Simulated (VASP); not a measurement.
Set up this calculation in VASP 6.6.1, as the native input.

- Task: single point
- Functional: PBE
- Potentials or basis: VASP PAW PBE potentials, release 64 (Co, Pt, O)
- Cutoff: 520 eV
- k mesh: 18 × 18 × 18
- Occupations: gaussian, width 0.15 eV
- Spin: no spin polarisation
- Dipole correction: no
- Further INCAR settings: ALGO = Normal; EDIFF = 1e-06; NBANDS = 24

The structure of CoPtO2 lies in POSCAR:

```
CoPtO2
1.0
    1.3845731292      0.7993836689      5.9610846606
   -1.3845731292      0.7993836689      5.9610846606
    0.0000000000     -1.5987673378      5.9610846606
Co Pt O
1 1 2
Direct
    0.5000000000      0.5000000000      0.5000000000
    0.0000000000      0.0000000000      0.0000000000
    0.8876528272      0.8876528272      0.8876528272
    0.1123471728      0.1123471728      0.1123471728
```

This cell differs from its parent crystal: strain -0.030 along x and y, +0.000 along z.

These files were run (other wordings do the same):

INCAR

```
PREC = Accurate
ENCUT = 520
EDIFF = 1E-6
ISMEAR = 0
SIGMA = 0.15
LREAL = F
LASPH = T
NELM = 60
ALGO = Normal
ISIF = 2
LWAVE = F
LCHARG = F
GGA = PE
NBANDS = 24
```

KPOINTS

```
Automatic mesh
0
Gamma
  18 18 18
```

Potentials or basis: VASP PAW PBE potentials, release 64 (Co, Pt, O).

Command:

```sh
$ cat potpaw_PBE.64/Co/POTCAR potpaw_PBE.64/Pt/POTCAR potpaw_PBE.64/O/POTCAR > POTCAR
$ mpirun -np 1 vasp_std > vasp.out
```

Results of the run:

* Pressure: 15.7 GPa
* Largest force: 0.556 eV/Å
* Band gap on the k mesh: zero (an odd number of electrons rules out a gap without spin polarisation)

Caveat: the cell differs from its parent crystal (strain -0.030 along x and y, +0.000 along z); the stress differs along the axes, from 10 to 19 GPa; spin-orbit coupling is left out, which moves the levels of the heavy elements; an odd number of electrons without spin polarisation forces a metal; a magnetic or distorted state may lie lower; the run has no spin polarisation; semilocal functionals often make such compounds metallic where correlation or magnetic order opens a gap, which also shifts bond lengths.

Run time: 19 min on 1 thread of Intel(R) Xeon(R) 6975P-C (Granite Rapids), on a shared host, peak memory 0.79 GiB.
